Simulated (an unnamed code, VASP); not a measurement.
**ZnSe: VASP beside the unnamed code**

The input INCAR:

```
SYSTEM = ZnSe
  ALGO = Normal
  DIPOL = 0.5 0.5 0.388
  EDIFF = 1E-7
  ENCUT = 520
  GGA = PE
  IDIPOL = 3
  ISIF = 2
  ISMEAR = 0
  LASPH = .TRUE.
  LCHARG = .TRUE.
  LDIPOL = .TRUE.
  LELF = .TRUE.
  LREAL = Auto
  LUSENCCL = .FALSE.
  LVACPOTAV = .TRUE.
  LVHAR = .TRUE.
  LWAVE = .FALSE.
  NBANDS = 86
  NELM = 60
  PREC = Accurate
  SIGMA = 0.05
```

The input KPOINTS:

```
k-points
0
G
  2 2 1
  0 0 0
```

File POSCAR:

```
ZnSe
1.0
    8.1060462700      0.0000000000      0.0000000000
   -4.0530231350      7.0200419941      0.0000000000
    0.0000000000      0.0000000000     25.5635994152
Se Zn
8 8
Direct
    0.5000000000      0.0000000000      0.3129449758
    0.5000000000      0.5000000000      0.3129449758
    0.0000000000      0.0000000000      0.3129449758
    0.0000000000      0.5000000000      0.3129449758
    0.6473191458      0.8184923310      0.4511453826
    0.6647755019      0.3257347273      0.4445044596
    0.1718012853      0.8195516505      0.4511230440
    0.1720822785      0.3437677334      0.4588074915
    0.1666666667      0.8333333333      0.3453081759
    0.1666666667      0.3333333333      0.3453081759
    0.6666666667      0.8333333333      0.3453081759
    0.6666666667      0.3333333333      0.3453081759
    0.3256286236      0.6512688329      0.4084014670
    0.3225103709      0.1567373378      0.4501443014
    0.8327550124      0.6645050264      0.4626651409
    0.8367192015      0.1544458994      0.4472334313
```

Input for the unnamed code:

```yaml
crystal:
  lattice:
    - [8.10604627, 0.0, 0.0]
    - [-4.053023135, 7.0200419941, 0.0]
    - [0.0, 0.0, 25.5635994152]
  atoms:
    - { symbol: Se, position: [0.5, 0.0, 0.3129449758] }
    - { symbol: Se, position: [0.5, 0.5, 0.3129449758] }
    - { symbol: Se, position: [0.0, 0.0, 0.3129449758] }
    - { symbol: Se, position: [0.0, 0.5, 0.3129449758] }
    - { symbol: Zn, position: [0.1666666667, 0.8333333333, 0.3453081759] }
    - { symbol: Zn, position: [0.1666666667, 0.3333333333, 0.3453081759] }
    - { symbol: Zn, position: [0.6666666667, 0.8333333333, 0.3453081759] }
    - { symbol: Zn, position: [0.6666666667, 0.3333333333, 0.3453081759] }
    - { symbol: Se, position: [0.6473191458, 0.818492331, 0.4511453826] }
    - { symbol: Se, position: [0.6647755019, 0.3257347273, 0.4445044596] }
    - { symbol: Se, position: [0.1718012853, 0.8195516505, 0.451123044] }
    - { symbol: Se, position: [0.1720822785, 0.3437677334, 0.4588074915] }
    - { symbol: Zn, position: [0.3256286236, 0.6512688329, 0.408401467] }
    - { symbol: Zn, position: [0.3225103709, 0.1567373378, 0.4501443014] }
    - { symbol: Zn, position: [0.8327550124, 0.6645050264, 0.4626651409] }
    - { symbol: Zn, position: [0.8367192015, 0.1544458994, 0.4472334313] }
basis:
  ecutwfc: 420
kpoints:
  mp_grid: { grid: [2, 2, 1] }
hamiltonian:
  xc: pbe
scf:
  occupations: { method: gaussian, width: 0.05 }
output:
  forces: true
  eigenvalues: true
  write_density: true
  volumetric_format: npy
efield:
  axis: 3
  dipole_correction: true
  ramp_width: 0.04
```

Alike in both runs: task single point; functional PBE; k mesh 2 × 2 × 1; occupations gaussian, width 0.05 eV; no spin polarisation.

```csv
,VASP,unnamed code
version,VASP 6.6.1,unnamed code
potentials or method,"VASP PAW PBE potentials, release 64 (Se, Zn)","scalar-relativistic, plane waves, PAW"
plane-wave cutoff (eV),520,420
valence electrons in the cell,144,224
```

The unnamed code gave:

- gap on the k mesh at the Fermi level (eV): 0.37
- least direct gap on the mesh (eV): 0.37
- rms of the force components (eV/Å): 0.294

Problem. Which values does VASP return?

Solution. gap on the k mesh at the Fermi level (eV): 0.36; least direct gap on the mesh (eV): 0.36; rms of the force components (eV/Å): 0.294.

With one functional, cell and mesh, what is left measures potentials, basis and numerics. VASP's potentials hold 144 valence electrons a cell and the unnamed code's 224, so a difference there can come from the potentials and not from the codes.

The k mesh is coarse, so the values compare programs but aren't converged.

How long it took:

|  | VASP | unnamed code |
| --- | --- | --- |
| wall time | not given | 13 s |
| run on | 1 MPI rank | 4 threads |
| processor | AMD EPYC 7R13 (Zen 3) | Intel Xeon Platinum 8488C (Sapphire Rapids) |
| GPUs | 1 NVIDIA H100 GPU | none |
| launch command | `mpirun -np 1 vasp_std > vasp.out` | `dft run input.yaml --threads 4 --pin off --max-ram 10240MiB --backend cpu --events-out ev --progress --plain --runs-dir out` |

Each time is that of a single run on a shared host, so it is rough. A run may also have computed things that aren't shown. The unnamed code was a development build.
